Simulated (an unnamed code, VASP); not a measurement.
**NaCl in VASP and in the unnamed code**

File POSCAR:

```
NaCl
1.0
    0.0000000000      2.7466448489      2.7466448489
    2.7466448489      0.0000000000      2.7466448489
    2.7466448489      2.7466448489      0.0000000000
Na Cl
1 1
Direct
    0.0000000000      0.0000000000      0.0000000000
    0.5000000000      0.5000000000      0.5000000000
```

File INCAR.step1:

```
PREC = Accurate
ENCUT = 520
EDIFF = 1E-5
ISMEAR = 0
SIGMA = 0.01
LREAL = False
LASPH = True
NELM = 60
ALGO = Normal
ISIF = 2
LWAVE = True
LCHARG = False
GGA = PE
NBANDS = 14
```

The input INCAR.step2:

```
PREC = Accurate
ENCUT = 520
EDIFF = 1E-7
ISMEAR = 0
SIGMA = 0.01
LREAL = False
LASPH = True
NELM = 60
ALGO = Normal
ISIF = 2
LWAVE = False
LCHARG = False
GGA = PE
LHFCALC = True
HFSCREEN = 0.2079
PRECFOCK = Normal
ISTART = 1
NBANDS = 14
```

The input KPOINTS:

```
Automatic mesh
0
Gamma
  6 6 6
```

Input for the unnamed code:

```yaml
crystal:
  lattice:
    - [0.0, 2.7466448489, 2.7466448489]
    - [2.7466448489, 0.0, 2.7466448489]
    - [2.7466448489, 2.7466448489, 0.0]
  atoms:
    - { symbol: Na, position: [0.0, 0.0, 0.0] }
    - { symbol: Cl, position: [0.5, 0.5, 0.5] }
kpoints:
  mp_grid: { grid: [6, 6, 6] }
  band_path:
    path:
      - [0.0, 0.0, 0.0]
      - [0.5, 0.0, 0.5]
      - [0.625, 0.25, 0.625]
      - [0.375, 0.375, 0.75]
      - [0.5, 0.5, 0.5]
      - [0.5, 0.25, 0.75]
    npoints: 1
hamiltonian:
  xc: hse06
scf:
  occupations: { method: fixed }
  n_extra_bands: 4
output:
  forces: true
  stress: true
  eigenvalues: true
```

Change from the starting cell: hydrostatic strain -2.0%.

Alike in both runs: task single point; functional HSE06; k mesh 6 × 6 × 6; no spin polarisation.

|  | VASP | unnamed code |
| --- | --- | --- |
| version | VASP 6.6.1 | unnamed code |
| potentials or method | VASP PAW PBE potentials, release 64 (Na_pv, Cl) | plane waves, PAW |
| plane-wave cutoff (eV) | 520 | 420 |
| occupations | gaussian, width 0.01 eV | fixed |
| valence electrons in the cell | 14 | 16 |

```tsv
	VASP	unnamed code	unnamed code less VASP
gap on the k mesh at the Fermi level (eV)	6.82	6.83	+0.009
pressure (GPa)	2.7	2.6	-0.04
```

VASP's potentials hold 14 valence electrons a cell and the unnamed code's 16, so a difference there can come from the potentials and not from the codes. The unnamed code's warnings: stress exchange threshold loose, stress scf threshold loose.

Cost of the runs:

- unnamed code: 16 s of wall time on 1 NVIDIA H100 GPU, with 2 threads of an AMD EPYC 7R13 (Zen 3).

Each run was timed once on a shared host, so it is rough. A time includes anything else that the run computed. The unnamed code was a development build. These times show the scale of the cost.
